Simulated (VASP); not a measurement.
A run of VASP 6.6.1 is set up as follows.

The input INCAR:

```
SYSTEM = NaScSe2
ALGO = Normal
EDIFF = 1E-7
EDIFFG = -0.01
ENCUT = 600
GGA = PS
IBRION = 2
ISIF = 3
ISMEAR = -1
LASPH = .True.
LCHARG = .False.
LREAL = .False.
LWAVE = .False.
NELM = 100
NSW = 100
PREC = Accurate
SIGMA = 0.05
```

Contents of KPOINTS:

```
k-points
0
Gamma
  4 2 4
  0 0 0
```

POSCAR

```
NaScSe2
1.0
    3.9518253909     -0.0006000135      0.0043704729
   -0.0012000270      8.0304132353      0.0392444548
    0.0059667043      0.0267888693      5.3886526466
Na Se Sc
2 4 2
Direct
   -0.0201922743      0.0073269623     -0.0005339910
   -0.0195070481      0.4951205389      0.0064682556
   -0.0329788874     -0.0076745115      0.4995232543
    0.5017819417      0.2440413314      0.0039617406
   -0.0002164202      0.5003610960      0.4820259596
    0.5125486046      0.7436423979      0.0113955850
    0.4745858152      0.2414297377      0.5034197441
    0.4931753910      0.7478137938      0.5134042470
```

Potentials or basis: VASP PAW PBE potentials, release 64 (Na_pv, Se, Sc_sv).

Launch:

```bash
$ cat potpaw_PBE.64/Na_pv/POTCAR potpaw_PBE.64/Se/POTCAR potpaw_PBE.64/Sc_sv/POTCAR > POTCAR
$ mpirun -np 1 vasp_std > vasp.out
```

**Question.** Predict the relaxed cell.

**Answer.** a = 3.960 Å, b = 7.920 Å, c = 5.414 Å, α = 90.00°, β = 90.00°, γ = 89.99°.

**Question.** Predict the relaxed volume.

**Answer.** 21.23 Å³/atom.

Forces on the atoms (eV/Å):
```
Na  -0.001  0.000  0.003
Na  -0.003  0.001  0.001
Se   0.003  0.002  0.001
Se   0.002 -0.002  0.000
Se  -0.001  0.003  0.002
Se   0.002  0.001  0.001
Sc  -0.009  0.000 -0.004
Sc   0.007 -0.006 -0.003
```

Caveat: the k points lie up to 0.40 Å⁻¹ apart in the final cell; the PAW data sets were made with another functional, which shifts forces and pressure a little.

The PBEsol cell relaxation behind this (8 atoms in its input) needed 34 min on one MPI rank of Intel Xeon Platinum 8488C (Sapphire Rapids). The host was shared, so the time is rough.
